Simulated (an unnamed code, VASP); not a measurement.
# ZrTlF3: VASP beside the unnamed code

```xyz
10
Lattice="5.7938 0.0000 0.0000 0.0000 5.7938 0.0000 0.0000 0.0000 4.0968" Properties=species:S:1:pos:R:3 pbc="T T T"
Zr    0.0000    0.0000    3.9836
Zr    2.8969    2.8969    3.9836
Tl    2.8969    0.0000    1.9352
Tl    0.0000    2.8969    1.9352
F     1.6786    1.2183    0.0000
F     1.2183    4.1152    0.0000
F     0.0000    0.0000    2.0484
F     4.1152    4.5755    0.0000
F     4.5755    1.6786    0.0000
F     2.8969    2.8969    2.0484
```

Alike in both runs: task relaxation of cell and atoms; functional PBE; k mesh 4 × 4 × 4; occupations gaussian, width 0.1 eV; no spin polarisation.

```csv
,VASP,unnamed code
version,VASP 6.6.1,unnamed code
potentials or method,"VASP PAW PBE potentials, release 64 (Zr_sv, Tl_d, F), cutoff 600 eV","scalar-relativistic, plane waves, PAW"
valence electrons in the cell,92,92
```

The unnamed code gave:

```
gap on the k mesh at the Fermi level, each at its own relaxed structure (eV) : none
relaxed volume (Å³/atom)                                                     : 17.21
relaxed length of the cell vector where the two differ most in proportion (Å)              : 4.413
```

Task: What did VASP give for the same quantities?

Result: gap on the k mesh at the Fermi level, each at its own relaxed structure (eV): none; relaxed volume (Å³/atom): 17.24; relaxed length of the cell vector where the two differ most in proportion (Å): 4.418.

A gap of «none» marks a metal or a gap that the smearing closes.

The k mesh is coarse, so the values compare programs but aren't converged. Neither program's run includes spin-orbit coupling. Noted on VASP's run: the volume moved by over 15 %.

Cost of the runs:

- unnamed code: 255 s of wall time on 1 thread of an Intel Xeon at 2.5 GHz (Skylake/Cascade Lake), started by `dft run input.yaml --threads 1 --pin off --max-ram 2560MiB --backend cpu --events-out ev --progress --plain --runs-dir out`.

Each time is that of a single run on a shared host, so it is rough. The unnamed code's time covers its whole relaxation, of 10 steps. The unnamed code was a development build.
